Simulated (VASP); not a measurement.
Set up this calculation in VASP 6.6.1, as the native input.

- Task: single point
- Functional: LDA
- Potentials or basis: VASP PAW LDA potentials, release 64 (Be, Te)
- Cutoff: 600 eV
- k mesh: 6 × 6 × 6
- Occupations: gaussian, width 0.05 eV
- Spin: no spin polarisation
- Dipole correction: no
- Further INCAR settings: ALGO = Normal; EDIFF = 1e-06; NBANDS = 11

The structure of BeTe lies in POSCAR:

```
BeTe
1.0
    3.2250786037      0.0000000000      0.0000000000
    0.0000000000      3.2250786037      0.0000000000
    0.0000000000      0.0000000000      3.2250786037
Be Te
1 1
Direct
    0.0000000000      0.0000000000      0.0000000000
    0.5000000000      0.5000000000      0.5000000000
```

These files were run (other wordings do the same):

INCAR

```
SYSTEM = BeTe
PREC     = Accurate       ! precision mode
ENCUT    = 600            ! plane-wave cutoff, eV
EDIFF    = 1E-6           ! SCF threshold, eV
ISMEAR   = 0              ! smearing method
SIGMA    = 0.05           ! smearing width, eV
LREAL    = .False.        ! projectors in reciprocal space
LASPH    = .True.         ! aspherical terms in the spheres
NELM     = 120            ! most SCF steps
ALGO     = Normal         ! electronic algorithm
ISIF     = 2              ! what is computed and relaxed
LWAVE    = .False.        ! write WAVECAR
LCHARG   = .False.        ! write CHGCAR
NBANDS   = 11             ! bands
GGA_COMPAT= .False.
```

KPOINTS

```
Automatic mesh
0
Gamma
  6 6 6
  0 0 0
```

Potentials or basis: VASP PAW LDA potentials, release 64 (Be, Te).

Launch:

```console
$ cat potpaw_LDA.64/Be/POTCAR potpaw_LDA.64/Te/POTCAR > POTCAR
$ mpirun -np 1 vasp_std > vasp.out
```

Results of the run:

| Item | Value |
| --- | --- |
| Pressure | 5.4 GPa |
| Band gap on the k mesh | zero (bands 4 and 5 overlap by 3.07 eV) |

Caveat: the cell stands under pressure; spin-orbit coupling is left out, which moves the levels of the heavy elements.

Wall time 8 s on 1 thread of Intel(R) Xeon(R) Platinum 8259CL CPU @ 2.50GHz (Skylake/Cascade Lake), with other jobs on the host, peak memory 0.14 GiB.
